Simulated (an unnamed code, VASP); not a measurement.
Two plane-wave programs on H2Se

The input INCAR:

```
SYSTEM = H2Se
ALGO     = Normal         ! electronic algorithm
EDIFF    = 1E-6           ! SCF threshold, eV
EDIFFG   = -0.01          ! ionic threshold
ENCUT    = 520            ! plane-wave cutoff, eV
GGA      = PE             ! functional
IBRION   = 2              ! ionic algorithm
ISIF     = 2              ! what is computed and relaxed
ISMEAR   = 0              ! smearing method
ISYM     = 0            
LASPH    = .True.         ! aspherical terms in the spheres
LCHARG   = .False.        ! write CHGCAR
LREAL    = .False.        ! projectors in reciprocal space
LWAVE    = .False.        ! write WAVECAR
NELM     = 60             ! most SCF steps
NSW      = 100            ! ionic steps
PREC     = Accurate       ! precision mode
SIGMA    = 0.005          ! smearing width, eV
```

The input KPOINTS:

```
k-points
0
Gamma
  1 1 1
  0 0 0
```

File POSCAR:

```
H2Se
1.0
   14.0000000000      0.0000000000      0.0000000000
    0.0000000000     14.5000000000      0.0000000000
    0.0000000000      0.0000000000     15.0000000000
Se H
1 2
Direct
    0.4985784434      0.5378823866      0.5003087187
    0.4210224306      0.4621176134      0.4991264741
    0.5789775694      0.4655656613      0.5008735259
```

Input for the unnamed code:

```yaml
crystal:
  lattice:
    - [14.0, 0.0, 0.0]
    - [0.0, 14.5, 0.0]
    - [0.0, 0.0, 15.0]
  atoms:
    - { symbol: Se, position: [0.4985784434, 0.5378823866, 0.5003087187] }
    - { symbol: H, position: [0.4210224306, 0.4621176134, 0.4991264741] }
    - { symbol: H, position: [0.5789775694, 0.4655656613, 0.5008735259] }
  symmetry: { detect: false }
basis:
  ecutwfc: 420
kpoints:
  mp_grid: { grid: [1, 1, 1] }
hamiltonian:
  xc: pbe
scf:
  occupations: { method: gaussian, width: 0.005 }
output:
  forces: true
  eigenvalues: true
relax:
  adjacent_minimum: "off"
  f_tol: 0.01
  max_steps: 120
```

Alike in both runs: task relaxation of the atoms; functional PBE; k mesh 1 × 1 × 1; occupations gaussian, width 0.005 eV; no spin polarisation.

|  | VASP | unnamed code |
| --- | --- | --- |
| version | VASP 6.6.1 | unnamed code |
| potentials or method | VASP PAW PBE potentials, release 64 (Se, H) | scalar-relativistic, plane waves, PAW |
| plane-wave cutoff (eV) | 520 | 420 |
| valence electrons in the cell | 8 | 18 |

```csv
,VASP,unnamed code,unnamed code less VASP
"gap on the k mesh at the Fermi level, each at its own relaxed structure (eV)",4.80,4.81,+0.003
```

VASP's potentials hold 8 valence electrons a cell and the unnamed code's 18, so a difference there can come from the potentials and not from the codes.

Time and hardware:

|  | unnamed code | VASP |
| --- | --- | --- |
| wall time | 9.8 s | not given |
| run on | 4 threads | 1 core |
| processor | Intel Xeon 6975P-C (Granite Rapids) | Intel Xeon Platinum 8259CL (Skylake/Cascade Lake) |
| launch command | `dft run input.yaml --threads 4 --pin off --max-ram 11264MiB --backend cpu --events-out ev --progress --plain --runs-dir out` | `mpirun -np 1 vasp_gam > vasp.out` |

Each run was timed once on a shared host, so it is rough. The unnamed code's time covers its whole relaxation, of 5 steps. The unnamed code was a development build. These times show the scale of the cost.
